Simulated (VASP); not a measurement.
Wanted: the native input for a VASP 6.6.1 run.

| Quantity | Value |
| --- | --- |
| Task | single point |
| Functional | PBE |
| Potentials or basis | VASP PAW PBE potentials, release 64 (W_sv) |
| Cutoff | 400 eV |
| k mesh | 10 × 10 × 1 |
| Occupations | methfessel-paxton, width 0.1 eV |
| Spin | no spin polarisation |
| Dipole correction | yes |
| Further INCAR settings | ALGO = Normal; EDIFF = 1e-06; NBANDS = 28; NELMDL = -8 |

The structure of W lies in POSCAR:

```
W
1.0
    3.2891603046      0.0000000000      0.0000000000
    0.0000000000      3.2891603046      0.0000000000
    0.0000000000      0.0000000000     22.0491495079
W
3
Direct
    0.5000000000      0.5000000000      0.5733596777
    0.0000000000      0.0000000000      0.6373621820
    0.5000000000      0.5000000000      0.6976948972
```

These files were run (other wordings do the same):

INCAR

```
SYSTEM = W
PREC     = Accurate       ! precision mode
ENCUT    = 400            ! plane-wave cutoff, eV
EDIFF    = 1E-6           ! SCF threshold, eV
ISMEAR   = 1              ! smearing method
SIGMA    = 0.1            ! smearing width, eV
LREAL    = .FALSE.        ! projectors in reciprocal space
LASPH    = .TRUE.         ! aspherical terms in the spheres
NELM     = 120            ! most SCF steps
ALGO     = Normal         ! electronic algorithm
ISIF     = 2              ! what is computed and relaxed
LWAVE    = .FALSE.        ! write WAVECAR
LCHARG   = .FALSE.        ! write CHGCAR
LDIPOL   = .TRUE.       
IDIPOL   = 3            
DIPOL    = 0.5 0.5 0.636
GGA      = PE             ! functional
NBANDS   = 28             ! bands
GGA_COMPAT= .FALSE.      
NELMDL   = -8
```

KPOINTS

```
Automatic mesh
0
G
  10 10 1
  0 0 0
```

Potentials or basis: VASP PAW PBE potentials, release 64 (W_sv).

Run with:

```console
$ cat potpaw_PBE.64/W_sv/POTCAR > POTCAR
$ mpirun -np 1 vasp_std > vasp.out
```

It gave:

The largest force is 1.343 eV/Å. The band gap on the k mesh is zero (bands 21 and 22 overlap by 1.19 eV).

Caveat: spin-orbit coupling is left out, which moves the levels of the heavy elements.

Wall time 77 s on 1 thread of Intel Xeon 8481C (shared host), peak memory 0.29 GiB.
